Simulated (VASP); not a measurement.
A run of VASP 6.6.1 is set up as follows.

INCAR

```
SYSTEM = Co
PREC = Accurate
ENCUT = 600
EDIFF = 1E-6
ISMEAR = -1
SIGMA = 0.1
LREAL = .FALSE.
LASPH = .TRUE.
NELM = 120
ALGO = Normal
ISIF = 2
LWAVE = .FALSE.
LCHARG = .TRUE.
GGA = RP
LELF = .TRUE.
LVHAR = .TRUE.
NBANDS = 10
GGA_COMPAT = .FALSE.
```

Contents of KPOINTS:

```
Automatic mesh
0
G
  14 14 14
  0 0 0
```

POSCAR

```
Co
1.0
    2.3057724336      0.0000000000      0.0000000000
    0.0000000000      2.3057724336      0.0000000000
    0.0000000000      0.0000000000      2.3057724336
Co
1
Direct
    0.0000000000      0.0000000000      0.0000000000
```

Potentials or basis: VASP PAW PBE potentials, release 64 (Co).

The run is started by

```sh
$ cat potpaw_PBE.64/Co/POTCAR > POTCAR
$ mpirun -np 1 vasp_std > vasp.out
```

Estimate the pressure.

-0.7 GPa.

Caveat: the PAW data sets were made with another functional, which shifts forces and pressure a little; the run has no spin polarisation. Spin polarisation is off, so any magnetic state and its effect on volume and gap are missing.

Time and hardware: the RPBE single point behind this needed 8.5 s (wall time) on one MPI rank of Intel Xeon 6975P-C. The host was shared with other jobs.
